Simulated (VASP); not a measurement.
# Co in VASP: single point with PBE

Aim: the single point of Co with PBE.

All numbers are computed with VASP 6.6.1; they aren't measurements. Logs are shortened: lines on timing, memory, paths and dates and some standing lists are left out, and cuts for length are marked.

### Step 1. The cell of the first run

The cell holds a slab with vacuum, 6 atoms: a = 2.540 Å, b = 2.540 Å, c = 25.367 Å, α = 90.00°, β = 90.00°, γ = 120.00°.

### Step 2. Single point, PBE

INCAR

```
SYSTEM = Co
PREC = Accurate
ENCUT = 510
EDIFF = 1E-6
ISMEAR = -1
SIGMA = 0.05
LREAL = .FALSE.
LASPH = .TRUE.
NELM = 120
ALGO = Normal
ISIF = 2
LWAVE = .FALSE.
LCHARG = .FALSE.
LDIPOL = .TRUE.
IDIPOL = 3
DIPOL = 0.5 0.5 0.500
GGA = PE
NBANDS = 60
GGA_COMPAT = .FALSE.
NELMDL = -8
```

KPOINTS

```
regular mesh
0
G
  12 12 1
  0 0 0
```

POSCAR

```
Co
1.0
    2.5395032940      0.0000000000      0.0000000000
   -1.2697516470      2.1992743656      0.0000000000
    0.0000000000      0.0000000000     25.3674787838
Co
6
Direct
    0.6666666667      0.3333333333      0.2956541351
    0.3333333333      0.6666666667      0.3773924811
    0.0000000000      0.0000000000      0.4591308270
    0.6666666667      0.3333333333      0.5408691730
    0.3333333333      0.6666666667      0.6226075189
    0.0000000000      0.0000000000      0.7043458649
```

Potentials or basis: VASP PAW PBE potentials, release 64 (Co_sv).

On the command line:

```
> cat potpaw_PBE.64/Co_sv/POTCAR > POTCAR
> mpirun -np 1 vasp_std > vasp.out
```

OUTCAR:

```text
SYSTEM = Co
   PREC = Accurate
   ENCUT = 510
   EDIFF = 1E-6
   ISMEAR = -1
   LREAL = .FALSE.
   LASPH = .TRUE.
   NELM = 120
   ISIF = 2
   GGA = PE
   NELMDL = -8

 ion  position               nearest neighbor table
   1  0.667  0.333  0.296-
   2  0.333  0.667  0.377-
   3  0.000  0.000  0.459-
   4  0.667  0.333  0.541-
   5  0.333  0.667  0.623-
   6  0.000  0.000  0.704-

  LATTYP: Found a hexagonal cell.
 ALAT       =     2.5395032940
 C/A-ratio  =     9.9891497852

  Lattice vectors:

 A1 = (   2.5395032940,   0.0000000000,   0.0000000000)
 A2 = (  -1.2697516470,   2.1992743656,   0.0000000000)
 A3 = (   0.0000000000,   0.0000000000,  25.3674787838)

Analysis of symmetry for initial positions (statically):
=====================================================================
 Subroutine PRICEL returns:
 Original cell was already a primitive cell.

 Routine SETGRP: Setting up the symmetry group for a
 hexagonal supercell.

 Subroutine GETGRP returns: Found 12 space group operations
 (whereof  6 operations were pure point group operations)
 out of a pool of 24 trial point group operations.

The static configuration has the point symmetry C_3v.
 The point group associated with its full space group is D_3d.

Analysis of symmetry for dynamics (positions and initial velocities):
=====================================================================
 Subroutine PRICEL returns:
 Original cell was already a primitive cell.

 Routine SETGRP: Setting up the symmetry group for a
 hexagonal supercell.

 Subroutine GETGRP returns: Found 12 space group operations
 (whereof  6 operations were pure point group operations)
 out of a pool of 24 trial point group operations.

The dynamic configuration has the point symmetry C_3v.
 The point group associated with its full space group is D_3d.

 Subroutine INISYM returns: Found 12 space group operations
 (whereof  6 operations are pure point group operations),
 and found     1 'primitive' translations

----------------------------------------------------------------------------------------

                                     Primitive cell

  volume of cell :     141.6790

  direct lattice vectors                    reciprocal lattice vectors
     2.539503294  0.000000000  0.000000000     0.393777792  0.227347714  0.000000000
    -1.269751647  2.199274366  0.000000000     0.000000000  0.454695428  0.000000000
     0.000000000  0.000000000 25.367478784     0.000000000  0.000000000  0.039420551

  length of vectors
     2.539503294  2.539503294 25.367478784     0.454695428  0.454695428  0.039420551

  position of ions in fractional coordinates (direct lattice)
     0.666666667  0.333333333  0.295654135
     0.333333333  0.666666667  0.377392481
     0.000000000  0.000000000  0.459130827
     0.666666667  0.333333333  0.540869173
     0.333333333  0.666666667  0.622607519
     0.000000000  0.000000000  0.704345865

  ion indices of the primitive-cell ions
   primitive index   ion index
                 1           1
                 2           2
                 3           3
                 4           4
                 5           5
                 6           6

----------------------------------------------------------------------------------------

 KPOINTS: regular mesh

Automatic generation of k-mesh.
 Grid dimensions read from file:
 generate k-points for:   12   12    1

 Generating k-lattice:

  Cartesian coordinates                     Fractional coordinates (reciprocal lattice)
     0.032814816  0.018945643  0.000000000     0.083333333  0.000000000  0.000000000
     0.000000000  0.037891286  0.000000000     0.000000000  0.083333333  0.000000000
     0.000000000  0.000000000  0.039420551     0.000000000  0.000000000  1.000000000

  Length of vectors
     0.037891286  0.037891286  0.039420551

  Shift w.r.t. Gamma in fractional coordinates (k-lattice)
     0.000000000  0.000000000  0.000000000

 Subroutine IBZKPT returns following result:
 ===========================================

 Found     19 irreducible k-points:

 Following reciprocal coordinates:
            Coordinates               Weight
  0.000000  0.000000  0.000000      1.000000
  0.083333  0.000000  0.000000      6.000000
  0.166667  0.000000  0.000000      6.000000
  0.250000 -0.000000  0.000000      6.000000
  0.333333  0.000000  0.000000      6.000000
  0.416667 -0.000000  0.000000      6.000000
[... 11 lines left out ...]
  0.333333  0.250000  0.000000     12.000000
  0.333333  0.333333  0.000000      2.000000
   k-points           NKPTS =     19   k-points in BZ     NKDIM =     19   number of bands    NBANDS=     60
   number of dos      NEDOS =    301   number of ions     NIONS =      6
   total plane-waves  NPLWV =  76800
   dimension x,y,z NGX =    20 NGY =   20 NGZ =  192
   dimension x,y,z NGXF=    40 NGYF=   40 NGZF=  384
   ions per type =               6
   NGX,Y,Z   is equivalent  to a cutoff of  13.09, 13.09, 12.58 a.u.
   NGXF,Y,Z  is equivalent  to a cutoff of  26.19, 26.19, 25.17 a.u.
 SYSTEM =  Co
   PREC   = accura    normal or accurate (medium, high low for compatibility)
   ISTART =      0    job   : 0-new  1-cont  2-samecut
   ICHARG =      2    charge: 1-file 2-atom 10-const
   ISPIN  =      1    spin polarized calculation?
   LNONCOLLINEAR =      F non collinear calculations
   LSORBIT =      F    spin-orbit coupling
   LASPH  =      T    aspherical Exc in radial PAW
   ENCUT  =  510.0 eV  37.48 Ry    6.12 a.u.   4.68  4.68 46.71*2*pi/ulx,y,z
   NELM   =    120;   NELMIN=  2; NELMDL= -8     # of ELM steps
   EDIFF  = 0.1E-05   stopping-criterion for ELM
   LREAL  =      F    real-space projection
   EDIFFG = 0.1E-04   stopping-criterion for IOM
   NSW    =      0    number of steps for IOM
   IBRION =     -1    ionic relax: 0-MD 1-quasi-New 2-CG
   NFREE  =      0    steps in history (QN), initial steepest desc. (CG)
   ISIF   =      2    stress and relaxation
   ISYM   =      2    0-nonsym 1-usesym 2-fastsym
   POTIM  = 0.5000    time-step for ionic-motion
   TEBEG  =    0.0;   TEEND  =   0.0 temperature during run
   PSTRESS=    0.0 pullay stress
   NELECT =     102.0000    total number of electrons
   NUPDOWN=      -1.0000    fix difference up-down
   EMIN   =  10.00;   EMAX   =-10.00  energy-range for DOS
   EFERMI =   0.00;   METHOD = LEGACY
   ISMEAR =    -1;   SIGMA  =   0.05  broadening in eV -4-tet -1-fermi 0-gaus
   EFERMI_NEDOS =   21; number of points for ismear=-14 and -15
   IALGO  =     38    algorithm
   IMIX   =      4    mixing-type and parameters
     AMIX     =   0.40;   BMIX     =  1.00
     AMIX_MAG =   1.60;   BMIX_MAG =  1.00
  volume/ion in A,a.u.               =      23.61       159.35
  Fermi-wavevector in a.u.,A,eV,Ry     =   1.467258  2.772715 29.291235  2.152845
  Thomas-Fermi vector in A             =   2.582897
   LORBIT       =      0    0 simple, 1 ext, 2 COOP (PROOUT), +10 PAW based schemes
   GGA     = PE    functional components
   LHFCALC =     F    Hartree Fock is set to
   AEXX    =    0.0000 exact exchange contribution
   IVDW    =     0    specifies the selected vdW correction
   LEPSILON=     F    determine dielectric tensor
   LRPA    =     F    only Hartree local field effects (RPA)
 non-spin polarized calculation
  energy-cutoff  :      510.00
  volume of cell :      141.68
 maximum number of plane-waves:      3765
 NGX is ok and might be reduce to    20
   NGX =  9   NGY =  9   NGZ = 93

 number of electron     101.9999964 magnetization

 dipolmoment           0.000000      0.000000     -0.000025 electrons x Angstroem

 Free energy of the ion-electron system (eV)
  ---------------------------------------------------
  ext. energy  EPLUGINS =         0.00000000
  ---------------------------------------------------
  free energy    TOTEN  =       -39.13687452 eV

  energy without entropy =      -38.99131854  energy(sigma->0) =      -39.06409653

 E-fermi :   2.7723     XC(G=0):  -7.3888

 val. band max:        2.7722460413   @ k =   0.3333   0.2500   0.0000
 cond. band min:       2.7769492938   @ k =   0.1667   0.1667   0.0000
 fundamental gap:      0.0047032525
 Fermi energy:         2.7723349092

 k-point     1 :       0.0000    0.0000    0.0000
  band No.  band energies     occupation
      1     -92.1733      2.00000
      2     -92.1700      2.00000
      3     -92.1497      2.00000
      4     -92.1321      2.00000
      5     -91.8946      2.00000
      6     -91.8938      2.00000
[... 52 lines left out ...]
     59       3.0321      0.01103
     60       3.0925      0.00331

 k-point     2 :       0.0833    0.0000    0.0000
  band No.  band energies     occupation
      1     -92.1710      2.00000
      2     -92.1680      2.00000
      3     -92.1479      2.00000
      4     -92.1307      2.00000
      5     -91.8928      2.00000
      6     -91.8920      2.00000
[... 52 lines left out ...]
     59       3.0391      0.00959
     60       3.6726      0.00000

 k-point     3 :       0.1667    0.0000    0.0000
  band No.  band energies     occupation
      1     -92.1649      2.00000
      2     -92.1625      2.00000
      3     -92.1429      2.00000
      4     -92.1269      2.00000
      5     -91.8877      2.00000
      6     -91.8870      2.00000
[... 997 lines left out ...]
     59       8.3257      0.00000
     60       8.8000      0.00000

 k-point    19 :       0.3333    0.3333    0.0000
  band No.  band energies     occupation
      1     -92.1355      2.00000
      2     -92.1351      2.00000
      3     -92.1145      2.00000
      4     -92.1144      2.00000
      5     -91.8637      2.00000
      6     -91.8629      2.00000
[... 52 lines left out ...]
     59       8.2607      0.00000
     60       8.9226      0.00000

------------------------ aborting loop because EDIFF is reached ----------------------------------------

 vacuum level on the upper side and lower side of the slab       (xc-potential included)        -0.217        -0.215

  FORCE on cell =-STRESS in cart. coord.  units (eV):
  Direction    XX          YY          ZZ          XY          YZ          ZX
  --------------------------------------------------------------------------------------
  -------------------------------------------------------------------------------------
  Total      -12.5665688    -12.5665688    -10.5525786      0.0000000      0.0000000     -0.0000000
  in kB     -142.1090702   -142.1090702   -119.3338576      0.0000000      0.0000000     -0.0000000
  external PRESSURE =    -134.5173327 kB  Pullay stress =       0.0000000 kB

 VOLUME and BASIS-vectors are now :
 -----------------------------------------------------------------------------
  energy-cutoff  :      510.00
  volume of cell :      141.68
      direct lattice vectors                 reciprocal lattice vectors
     2.539503294  0.000000000  0.000000000     0.393777792  0.227347714  0.000000000
    -1.269751647  2.199274366  0.000000000     0.000000000  0.454695428  0.000000000
     0.000000000  0.000000000 25.367478784     0.000000000  0.000000000  0.039420551

 POSITION                                       TOTAL-FORCE (eV/Angst)
 -----------------------------------------------------------------------------------
      1.26975      0.73309      7.50000        -0.000000      0.000000      1.041326
     -0.00000      1.46618      9.57350         0.000000      0.000000     -0.203710
      0.00000      0.00000     11.64699         0.000000     -0.000000     -0.077198
      1.26975      0.73309     13.72049        -0.000000      0.000000      0.077198
     -0.00000      1.46618     15.79398        -0.000000      0.000000      0.203710
      0.00000      0.00000     17.86748         0.000000     -0.000000     -1.041326
 -----------------------------------------------------------------------------------
    total drift:                                0.000003     -0.000004     -0.006217

  FREE ENERGIE OF THE ION-ELECTRON SYSTEM (eV)
  ---------------------------------------------------
  free  energy   TOTEN  =       -39.1368745171 eV

  energy  without entropy=      -38.9913185429  energy(sigma->0) =      -39.06409653

 vacuum level on the upper side and lower side of the slab         7.702         7.703
```

Wall time 7.5 min (1 thread of AMD EPYC 7R13 (Zen 3), shared host); peak memory 0.28 GiB.

What came out:

```
Free energy            : -39.1369 eV
Largest force          : 1.041 eV/Å
Band gap on the k mesh : zero (bands 51 and 52 overlap by 0.83 eV)
```

Forces on the atoms (eV/Å):
```
Co   0.000  0.000  1.041
Co   0.000  0.000 -0.204
Co   0.000  0.000 -0.077
Co   0.000  0.000  0.077
Co   0.000  0.000  0.204
Co   0.000  0.000 -1.041
```

Levels at points of the mesh, in eV from the Fermi level:
```tsv
k point	band 48	band 49	band 50	band 51	band 52	band 53
(0.00, 0.00, 0.00)	-0.51	-0.51	-0.49	-0.49	-0.34	-0.34
(0.50, 0.00, 0.00)	0.22	0.29	0.31	0.35	0.43	0.52
```

Caveat: the run has no spin polarisation. Spin polarisation is off, so any magnetic state and its effect on volume and gap are missing.
